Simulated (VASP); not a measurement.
# TiAsS3: relaxation of cell and atoms with PBE

The system is TiAsS3.

```
CELL_PARAMETERS angstrom
4.54748 0.00000 0.00000
0.00000 4.54748 0.00000
0.00000 0.00000 4.54748
ATOMIC_POSITIONS crystal
Ti 0.50000 0.50000 0.50000
As 0.00000 0.00000 0.00000
S 0.50000 0.00000 0.00000
S 0.00000 0.50000 0.00000
S 0.00000 0.00000 0.50000
```

The cell was generated, and may not be a known phase.

```
Program                : VASP 6.6.1
Task                   : relaxation of cell and atoms
Functional             : PBE
Potentials or basis    : VASP PAW PBE potentials, release 64 (Ti_sv, As, S)
Cutoff                 : 500 eV
k mesh                 : 3 × 3 × 3
Occupations            : gaussian, width 0.15 eV
Spin                   : collinear spin
Starting moments       : [1.0, 0.0, 0.0, 0.0, 0.0] μB
Dipole correction      : no
Further INCAR settings : ALGO = Normal; EDIFF = 1e-07; IBRION = 2; EDIFFG = -0.08; NSW = 36; ISIF = 3
```

* Relaxed volume: 20.56 Å³/atom
* Relaxed cell: a = 4.684 Å, b = 4.684 Å, c = 4.684 Å, α = 90.00°, β = 90.00°, γ = 90.00°
* Space group after relaxing (to 0.1 Å): Pm-3m (No. 221)
* Energy gained by relaxing: 35.2 meV/atom
* Ionic steps: 3
* Pressure after relaxing: 0.0 GPa
* Band gap on the k mesh: zero (filled and empty bands overlap)
* Net moment: 1.00 μB per cell
* Site moments: Ti +1.42; As -0.00; S -0.17 μB
* Valence electrons inside the program's atomic spheres: Ti 9.84; As 2.77; S 3.67

Step by step:
```tsv
step	energy change (eV)	largest force (eV/Å)	pressure (GPa)	volume (Å³)
1	0.0000	0.0000	6.95	94.04
2	-0.1620	0.0000	-1.61	105.59
3	-0.1759	0.0000	0.04	102.79
```

Final structure:
```
Ti As S
1.0
     4.68438    0.00000    0.00000
     0.00000    4.68438    0.00000
     0.00000    0.00000    4.68438
Ti As S
1 1 3
Direct
  0.50000 0.50000 0.50000
  0.00000 0.00000 0.00000
  0.50000 0.00000 0.00000
  0.00000 0.50000 0.00000
  0.00000 0.00000 0.50000
```

Levels at points of the mesh, in eV from the Fermi level:
Spin up:
| k point | band 15 | band 16 | band 17 | band 18 | band 19 | band 20 | band 21 | band 22 |
| --- | --- | --- | --- | --- | --- | --- | --- | --- |
| (0.00, 0.00, 0.00) | -1.06 | -1.06 | -1.06 | -0.46 | -0.46 | 0.01 | 0.01 | 0.01 |
Spin down:
```csv
k point,band 15,band 16,band 17,band 18,band 19,band 20
"(0.00, 0.00, 0.00)",-1.26,-1.26,-1.26,0.97,0.97,0.97
```

Run time: 2.5 min on 1 thread of Intel Xeon 8481C, with other jobs on the host, peak memory 0.24 GiB.

Caveat: the k points lie up to 0.45 Å⁻¹ apart in the final cell; the highest band is partly filled, so the run has too few bands.
